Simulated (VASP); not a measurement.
Runs of VASP 6.6.1 on Ir. The structure is that of space group Fm-3m (No. 225), or close to it. The cells are those of the table. 

```csv
cell,gap on the mesh (eV),pressure (GPa)
"a = 2.742, b = 2.742, c = 2.715 Å, angles 60.3, 60.3, 59.3°, 1 atom",none,-8.9
"a = 2.688, b = 2.688, c = 2.661 Å, angles 60.3, 60.3, 59.3°, 1 atom",none,15.4
"a = 2.701, b = 2.701, c = 2.715 Å, angles 59.8, 59.8, 60.3°, 1 atom",none,(a)
"a = 2.675 Å, angles 62.0°, 1 atom",none,(b)
"a = 2.756, b = 2.756, c = 2.796 Å, angles 59.5, 59.5, 61.0°, 1 atom",none,-20.9
```

Alike in all rows: task electric field gradients; level PBEsol; potentials or basis VASP PAW PBE potentials, release 64 (Ir); no spin polarisation; k mesh 15 × 15 × 15; cutoff (eV) 400; smearing fermi-dirac 0.05 eV.

Task: Estimate the missing entries.

Result: (a) 2.2; (b) -0.5.

Caveats: the PAW data sets were made with another functional, which shifts forces and pressure a little; spin-orbit coupling is left out, which moves the levels of the heavy elements; the stress differs along the axes, from -14 to -6 GPa (at least some runs); the stress differs along the axes, from 9 to 18 GPa (at least some runs); the stress differs along the axes, from -24 to -15 GPa (at least some runs).

A k mesh can miss the band edges, and the runs leave out spin-orbit coupling on Ir.

A gap of «none» marks levels without a gap at the run's occupations.

Timing: 5 timed runs behind this took 18 to 40 s of wall time each (median 24 s), on one MPI rank of Intel Xeon (Emerald Rapids) or Intel Xeon 8481C. Launch command: `mpirun -np 1 vasp_std > vasp.out`. The hosts were shared with other jobs.
